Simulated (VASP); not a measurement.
# Ac2TeO2 (P-3m1) in VASP: a series of runs

Runs on Ac2TeO2. Level: PBEsol. Tasks: single point.

Everything below comes from runs of VASP 6.6.1. Logs are shortened: lines on timing, memory, paths and dates and some standing lists are left out, and cuts for length are marked.

## (1) The cell of the first run

The structure is trigonal, space group P-3m1 (No. 164). The conventional cell has a = 4.246 Å, b = 4.246 Å, c = 7.754 Å, α = 90.00°, β = 90.00°, γ = 120.00°. Within 3.4 Å of Ac (site symmetry 3m) lie 4 O at 2.47 to 2.54 Å and 3 Te at 3.38 Å. O (site symmetry 3m) has 4 Ac at 2.47 to 2.54 Å and 3 O at 3.05 Å within 3.3 Å. Within 4.4 Å of Te (site symmetry -3m) lie 6 Ac at 3.38 Å and 6 O at 3.85 Å and 6 Te at 4.25 Å.

## (2) Single point, PBEsol (24.22 Å³/atom)

INCAR

```
  PREC = Accurate
  ENCUT = 600
  EDIFF = 1E-6
  ISMEAR = 0
  SIGMA = 0.05
  LREAL = F
  LASPH = T
  NELM = 200
  ALGO = Normal
  ISIF = 2
  LWAVE = F
  LCHARG = F
  GGA = PS
  NBANDS = 28
  GGA_COMPAT = F
  LMAXMIX = 6
```

KPOINTS

```
regular mesh
0
Gamma
  6 6 4
```

POSCAR

```
Ac2TeO2
1.0
    4.2464341583      0.0000000000      0.0000000000
   -2.1232170792      3.6775198565      0.0000000000
    0.0000000000      0.0000000000      7.7540119745
Ac O Te
2 2 1
Direct
    0.3333333333      0.6666666667      0.2992762578
    0.6666666667      0.3333333333      0.7007237422
    0.3333333333      0.6666666667      0.6172593815
    0.6666666667      0.3333333333      0.3827406185
    0.0000000000      0.0000000000      0.0000000000
```

Potentials or basis: VASP PAW PBE potentials, release 64 (Ac, O, Te).

Started as:

```sh
> cat potpaw_PBE.64/Ac/POTCAR potpaw_PBE.64/O/POTCAR potpaw_PBE.64/Te/POTCAR > POTCAR
> mpirun -np 1 vasp_std > vasp.out
```

OUTCAR:

```text
PREC = Accurate
   ENCUT = 600
   EDIFF = 1E-6
   ISMEAR = 0
   LREAL = F
   LASPH = T
   NELM = 200
   ISIF = 2
   GGA = PS

 ion  position               nearest neighbor table
   1  0.333  0.667  0.299-   3 2.47   4 2.54   4 2.54   4 2.54   5 3.38   5 3.38   5 3.38
   2  0.667  0.333  0.701-   4 2.47   3 2.54   3 2.54   3 2.54   5 3.38   5 3.38   5 3.38
   3  0.333  0.667  0.617-   1 2.47   2 2.54   2 2.54   2 2.54
   4  0.667  0.333  0.383-   2 2.47   1 2.54   1 2.54   1 2.54
   5  0.000  0.000  0.000-   1 3.38   2 3.38   1 3.38   2 3.38   2 3.38   1 3.38

  LATTYP: Found a hexagonal cell.
 ALAT       =     4.2464341583
 C/A-ratio  =     1.8260054637

  Lattice vectors:

 A1 = (   4.2464341583,   0.0000000000,   0.0000000000)
 A2 = (  -2.1232170792,   3.6775198565,   0.0000000000)
 A3 = (   0.0000000000,   0.0000000000,   7.7540119745)

Analysis of symmetry for initial positions (statically):
=====================================================================
 Subroutine PRICEL returns:
 Original cell was already a primitive cell.

 Routine SETGRP: Setting up the symmetry group for a
 hexagonal supercell.

 Subroutine GETGRP returns: Found 12 space group operations
 (whereof 12 operations were pure point group operations)
 out of a pool of 24 trial point group operations.

The static configuration has the point symmetry D_3d.

Analysis of symmetry for dynamics (positions and initial velocities):
=====================================================================
 Subroutine PRICEL returns:
 Original cell was already a primitive cell.

 Routine SETGRP: Setting up the symmetry group for a
 hexagonal supercell.

 Subroutine GETGRP returns: Found 12 space group operations
 (whereof 12 operations were pure point group operations)
 out of a pool of 24 trial point group operations.

The dynamic configuration has the point symmetry D_3d.

 Subroutine INISYM returns: Found 12 space group operations
 (whereof 12 operations are pure point group operations),
 and found     1 'primitive' translations

----------------------------------------------------------------------------------------

                                     Primitive cell

  volume of cell :     121.0893

  direct lattice vectors                    reciprocal lattice vectors
     4.246434158  0.000000000  0.000000000     0.235491700  0.135961197  0.000000000
    -2.123217079  3.677519857  0.000000000     0.000000000  0.271922393  0.000000000
     0.000000000  0.000000000  7.754011975     0.000000000  0.000000000  0.128965496

  length of vectors
     4.246434158  4.246434158  7.754011975     0.271922393  0.271922393  0.128965496

  position of ions in fractional coordinates (direct lattice)
     0.333333333  0.666666667  0.299276258
     0.666666667  0.333333333  0.700723742
     0.333333333  0.666666667  0.617259381
     0.666666667  0.333333333  0.382740619
     0.000000000  0.000000000  0.000000000

  ion indices of the primitive-cell ions
   primitive index   ion index
                 1           1
                 2           2
                 3           3
                 4           4
                 5           5

----------------------------------------------------------------------------------------

 KPOINTS: regular mesh

Automatic generation of k-mesh.
 Grid dimensions read from file:
 generate k-points for:    6    6    4

 Generating k-lattice:

  Cartesian coordinates                     Fractional coordinates (reciprocal lattice)
     0.039248617  0.022660199  0.000000000     0.166666667 -0.000000000  0.000000000
     0.000000000  0.045320399  0.000000000     0.000000000  0.166666667  0.000000000
     0.000000000  0.000000000  0.032241374     0.000000000  0.000000000  0.250000000

  Length of vectors
     0.045320399  0.045320399  0.032241374

  Shift w.r.t. Gamma in fractional coordinates (k-lattice)
     0.000000000  0.000000000  0.000000000

 Subroutine IBZKPT returns following result:
 ===========================================

 Found     24 irreducible k-points:

 Following reciprocal coordinates:
            Coordinates               Weight
  0.000000  0.000000  0.000000      1.000000
  0.166667  0.000000  0.000000      6.000000
  0.333333  0.000000  0.000000      6.000000
  0.500000  0.000000  0.000000      3.000000
  0.166667  0.166667  0.000000      6.000000
  0.333333  0.166667  0.000000     12.000000
[... 16 lines left out ...]
  0.333333  0.166667  0.500000     12.000000
  0.333333  0.333333  0.500000      2.000000
   k-points           NKPTS =     24   k-points in BZ     NKDIM =     24   number of bands    NBANDS=     28
   number of dos      NEDOS =    301   number of ions     NIONS =      5
   total plane-waves  NPLWV =  82944
   dimension x,y,z NGX =    36 NGY =   36 NGZ =   64
   dimension x,y,z NGXF=    72 NGYF=   72 NGZF=  128
   ions per type =               2   2   1
   NGX,Y,Z   is equivalent  to a cutoff of  14.09, 14.09, 13.72 a.u.
   NGXF,Y,Z  is equivalent  to a cutoff of  28.19, 28.19, 27.44 a.u.
 SYSTEM =  unknown system
   PREC   = accura    normal or accurate (medium, high low for compatibility)
   ISTART =      0    job   : 0-new  1-cont  2-samecut
   ICHARG =      2    charge: 1-file 2-atom 10-const
   ISPIN  =      1    spin polarized calculation?
   LNONCOLLINEAR =      F non collinear calculations
   LSORBIT =      F    spin-orbit coupling
   LASPH  =      T    aspherical Exc in radial PAW
   ENCUT  =  600.0 eV  44.10 Ry    6.64 a.u.   8.48  8.48 15.49*2*pi/ulx,y,z
   NELM   =    200;   NELMIN=  2; NELMDL= -5     # of ELM steps
   EDIFF  = 0.1E-05   stopping-criterion for ELM
   LREAL  =      F    real-space projection
   EDIFFG = 0.1E-04   stopping-criterion for IOM
   NSW    =      0    number of steps for IOM
   IBRION =     -1    ionic relax: 0-MD 1-quasi-New 2-CG
   NFREE  =      0    steps in history (QN), initial steepest desc. (CG)
   ISIF   =      2    stress and relaxation
   ISYM   =      2    0-nonsym 1-usesym 2-fastsym
   POTIM  = 0.5000    time-step for ionic-motion
   TEBEG  =    0.0;   TEEND  =   0.0 temperature during run
   PSTRESS=    0.0 pullay stress
   NELECT =      40.0000    total number of electrons
   NUPDOWN=      -1.0000    fix difference up-down
   EMIN   =  10.00;   EMAX   =-10.00  energy-range for DOS
[... 5 lines left out ...]
     AMIX     =   0.40;   BMIX     =  1.00
     AMIX_MAG =   1.60;   BMIX_MAG =  1.00
  volume/ion in A,a.u.               =      24.22       163.43
  Fermi-wavevector in a.u.,A,eV,Ry     =   1.131687  2.138578 17.425181  1.280715
  Thomas-Fermi vector in A             =   2.268386
   LORBIT       =      0    0 simple, 1 ext, 2 COOP (PROOUT), +10 PAW based schemes
   GGA     = PS    functional components
   LHFCALC =     F    Hartree Fock is set to
   AEXX    =    0.0000 exact exchange contribution
   IVDW    =     0    specifies the selected vdW correction
   LEPSILON=     F    determine dielectric tensor
   LRPA    =     F    only Hartree local field effects (RPA)
 non-spin polarized calculation
 Gauss-broadening in eV      SIGMA  =   0.05
  energy-cutoff  :      600.00
  volume of cell :      121.09
 maximum number of plane-waves:      4069
 NGX is ok and might be reduce to    36
   NGX = 17   NGY = 17   NGZ = 31

 number of electron      40.0000000 magnetization

 Free energy of the ion-electron system (eV)
  ---------------------------------------------------
  ext. energy  EPLUGINS =         0.00000000
  ---------------------------------------------------
  free energy    TOTEN  =       -37.43158518 eV

  energy without entropy =      -37.43158518  energy(sigma->0) =      -37.43158518

 E-fermi :   6.1697     XC(G=0): -10.0644

 val. band max:        5.8856118302   @ k =   0.0000   0.0000   0.5000
 cond. band min:       6.9583553229   @ k =   0.0000   0.0000   0.0000
 fundamental gap:      1.0727434927
 Fermi energy:         6.1697008540

 k-point     1 :       0.0000    0.0000    0.0000
  band No.  band energies     occupation
      1     -28.0568      2.00000
      2     -27.9747      2.00000
      3     -12.1767      2.00000
      4     -11.4221      2.00000
      5      -7.8177      2.00000
      6      -7.8177      2.00000
[... 20 lines left out ...]
     27      10.8870      0.00000
     28      11.0661      0.00000

 k-point     2 :       0.1667    0.0000    0.0000
  band No.  band energies     occupation
      1     -28.0412      2.00000
      2     -27.9687      2.00000
      3     -12.2419      2.00000
      4     -11.6442      2.00000
      5      -8.1256      2.00000
      6      -7.8950      2.00000
[... 20 lines left out ...]
     27      10.6896      0.00000
     28      11.1733      0.00000

 k-point     3 :       0.3333    0.0000    0.0000
  band No.  band energies     occupation
      1     -28.0070      2.00000
      2     -27.9594      2.00000
      3     -12.3659      2.00000
      4     -12.0472      2.00000
      5      -8.2270      2.00000
      6      -8.0361      2.00000
[... 20 lines left out ...]
     27      11.2821      0.00000
     28      11.6684      0.00000

 k-point     4 :       0.5000    0.0000    0.0000
  band No.  band energies     occupation
      1     -27.9859      2.00000
      2     -27.9585      2.00000
      3     -12.4081      2.00000
      4     -12.2511      2.00000
      5      -8.1018      2.00000
      6      -8.0857      2.00000
[... 20 lines left out ...]
     27      11.5826      0.00000
     28      11.6036      0.00000

 k-point     5 :       0.1667    0.1667    0.0000
  band No.  band energies     occupation
      1     -28.0161      2.00000
      2     -27.9611      2.00000
      3     -12.3352      2.00000
      4     -11.9446      2.00000
      5      -8.2828      2.00000
      6      -8.0185      2.00000
[... 20 lines left out ...]
     27      11.1208      0.00000
     28      11.2650      0.00000

 k-point     6 :       0.3333    0.1667    0.0000
  band No.  band energies     occupation
      1     -27.9860      2.00000
      2     -27.9585      2.00000
      3     -12.4027      2.00000
      4     -12.2352      2.00000
      5      -8.3818      2.00000
      6      -8.0667      2.00000
[... 463 lines left out ...]
      5      -8.0846      2.00000
      6      -8.0289      2.00000
[... 20 lines left out ...]
     27      11.4907      0.00000
     28      12.0935      0.00000

 k-point    22 :       0.1667    0.1667    0.5000
  band No.  band energies     occupation
      1     -28.0150      2.00000
      2     -27.9622      2.00000
      3     -12.3361      2.00000
      4     -11.9489      2.00000
      5      -8.1349      2.00000
      6      -7.9663      2.00000
[... 20 lines left out ...]
     27      11.1939      0.00000
     28      11.2691      0.00000

 k-point    23 :       0.3333    0.1667    0.5000
  band No.  band energies     occupation
      1     -27.9854      2.00000
      2     -27.9591      2.00000
      3     -12.4065      2.00000
      4     -12.2386      2.00000
      5      -8.3019      2.00000
      6      -8.0734      2.00000
[... 20 lines left out ...]
     27      11.5903      0.00000
     28      11.6997      0.00000

 k-point    24 :       0.3333    0.3333    0.5000
  band No.  band energies     occupation
      1     -27.9668      2.00000
      2     -27.9668      2.00000
      3     -12.3700      2.00000
      4     -12.3700      2.00000
      5      -8.4742      2.00000
      6      -8.2258      2.00000
[... 20 lines left out ...]
     27      11.4025      0.00000
     28      11.8838      0.00000

------------------------ aborting loop because EDIFF is reached ----------------------------------------

  FORCE on cell =-STRESS in cart. coord.  units (eV):
  Direction    XX          YY          ZZ          XY          YZ          ZX
  --------------------------------------------------------------------------------------
  -------------------------------------------------------------------------------------
  Total       -0.0438756     -0.0438756     -0.0042550      0.0000000      0.0000000      0.0000000
  in kB       -0.5805344     -0.5805344     -0.0562999      0.0000000      0.0000000      0.0000000
  external PRESSURE =      -0.4057895 kB  Pullay stress =       0.0000000 kB

 VOLUME and BASIS-vectors are now :
 -----------------------------------------------------------------------------
  energy-cutoff  :      600.00
  volume of cell :      121.09
      direct lattice vectors                 reciprocal lattice vectors
     4.246434158  0.000000000  0.000000000     0.235491700  0.135961197  0.000000000
    -2.123217079  3.677519857  0.000000000     0.000000000  0.271922393  0.000000000
     0.000000000  0.000000000  7.754011975     0.000000000  0.000000000  0.128965496

 POSITION                                       TOTAL-FORCE (eV/Angst)
 -----------------------------------------------------------------------------------
     -0.00000      2.45168      2.32059        -0.000000      0.000000     -0.001974
      2.12322      1.22584      5.43342        -0.000000      0.000000      0.001974
     -0.00000      2.45168      4.78624         0.000000      0.000000      0.008428
      2.12322      1.22584      2.96778        -0.000000      0.000000     -0.008428
      0.00000      0.00000      0.00000        -0.000000      0.000000      0.000000
 -----------------------------------------------------------------------------------
    total drift:                               -0.000000      0.000000      0.000000

  FREE ENERGIE OF THE ION-ELECTRON SYSTEM (eV)
  ---------------------------------------------------
  free  energy   TOTEN  =       -37.4315851783 eV

  energy  without entropy=      -37.4315851783  energy(sigma->0) =      -37.43158518
```

Run time: 2.5 min. Hardware: 1 thread of Intel Xeon 6975P-C (Granite Rapids), shared host; peak memory 0.35 GiB.

What came out:

- Free energy: -37.4316 eV
- Pressure: 0.0 GPa
- Largest force: 0.008 eV/Å
- Band gap on the k mesh: 1.07 eV (least direct gap 1.18 eV)

Forces in eV/Å, atoms in the order of the input:
```
Ac   0.000  0.000 -0.002
Ac   0.000  0.000  0.002
O    0.000  0.000  0.008
O    0.000  0.000 -0.008
Te   0.000  0.000  0.000
```

Levels at points of the mesh, in eV from the valence-band top:
| k point | band 18 | band 19 | band 20 | band 21 | band 22 | band 23 |
| --- | --- | --- | --- | --- | --- | --- |
| (0.00, 0.00, 0.00) | -1.22 | -0.11 | -0.11 | 1.07 | 3.63 | 3.65 |
| (0.50, 0.00, 0.00) | -2.44 | -1.63 | -0.71 | 1.82 | 3.44 | 4.11 |
| (0.00, 0.00, 0.50) | -2.45 | 0.00 | 0.00 | 1.96 | 2.62 | 4.05 |
| (0.50, 0.00, 0.50) | -2.01 | -1.53 | -0.82 | 2.43 | 2.44 | 4.17 |

Caveat: the PAW data sets were made with another functional, which shifts forces and pressure a little; spin-orbit coupling is left out, which moves the levels of the heavy elements. A k mesh can miss the band edges.

## (3) Single point, PBEsol

INCAR

```
SYSTEM = Ac2TeO2
PREC     = Accurate       ! precision mode
ENCUT    = 600            ! plane-wave cutoff, eV
EDIFF    = 1E-6           ! SCF threshold, eV
ISMEAR   = 0              ! smearing method
SIGMA    = 0.05           ! smearing width, eV
LREAL    = .FALSE.        ! projectors in reciprocal space
LASPH    = .TRUE.         ! aspherical terms in the spheres
NELM     = 200            ! most SCF steps
ALGO     = Normal         ! electronic algorithm
ISIF     = 2              ! what is computed and relaxed
LWAVE    = .FALSE.        ! write WAVECAR
LCHARG   = .FALSE.        ! write CHGCAR
GGA      = PS             ! functional
NBANDS   = 28             ! bands
GGA_COMPAT= .FALSE.      
LMAXMIX  = 6              ! l up to which the mixer works
```

KPOINTS

```
regular mesh
0
G
  6 6 4
  0 0 0
```

POSCAR

```
Ac2TeO2
1.0
    4.2464341583      0.0000000000      0.0000000000
   -2.1232170792      3.6775198565      0.0000000000
    0.0000000000      0.0000000000      7.7540119745
Ac O Te
2 2 1
Direct
    0.3333333333      0.6666666667      0.2992716799
    0.6666666667      0.3333333333      0.7007283201
    0.3333333333      0.6666666667      0.6172960369
    0.6666666667      0.3333333333      0.3827039631
    0.0000000000      0.0000000000      0.0000000000
```

Potentials or basis: VASP PAW PBE potentials, release 64 (Ac, O, Te).

Started as:

```sh
> cat potpaw_PBE.64/Ac/POTCAR potpaw_PBE.64/O/POTCAR potpaw_PBE.64/Te/POTCAR > POTCAR
> mpirun -np 1 vasp_std > vasp.out
```

Run time: 2.5 min. Hardware: 1 thread of Intel Xeon 6975P-C (Granite Rapids), shared host; peak memory 0.35 GiB.

It converged, with:

```yaml
Free_energy: -37.4316 eV
Pressure: 0.0 GPa
Largest_force: 0.006 eV/Å
Band_gap_on_the_k_mesh: 1.07 eV (least direct gap 1.18 eV)
```

Forces in eV/Å, atoms in the order of the input:
```
Ac   0.000  0.000 -0.002
Ac   0.000  0.000  0.002
O    0.000  0.000  0.006
O    0.000  0.000 -0.006
Te   0.000  0.000  0.000
```

Levels at points of the mesh, in eV from the valence-band top:
```
           k point  band 16  band 17  band 18  band 19  band 20  band 21  band 22  band 23  band 24  band 25
(0.00, 0.00, 0.00)    -3.55    -3.38    -1.22    -0.11    -0.11     1.07     3.63     3.65     3.65     4.24
(0.50, 0.00, 0.00)    -2.54    -2.44    -2.44    -1.63    -0.71     1.82     3.43     4.11     4.21     4.73
(0.00, 0.00, 0.50)    -3.41    -2.64    -2.45     0.00     0.00     1.96     2.62     4.05     4.05     4.41
(0.50, 0.00, 0.50)    -2.79    -2.47    -2.01    -1.53    -0.82     2.43     2.44     4.17     4.36     4.72
```

Caveat: the PAW data sets were made with another functional, which shifts forces and pressure a little; spin-orbit coupling is left out, which moves the levels of the heavy elements. A k mesh can miss the band edges.

(Part 1 of 2 ends here.)
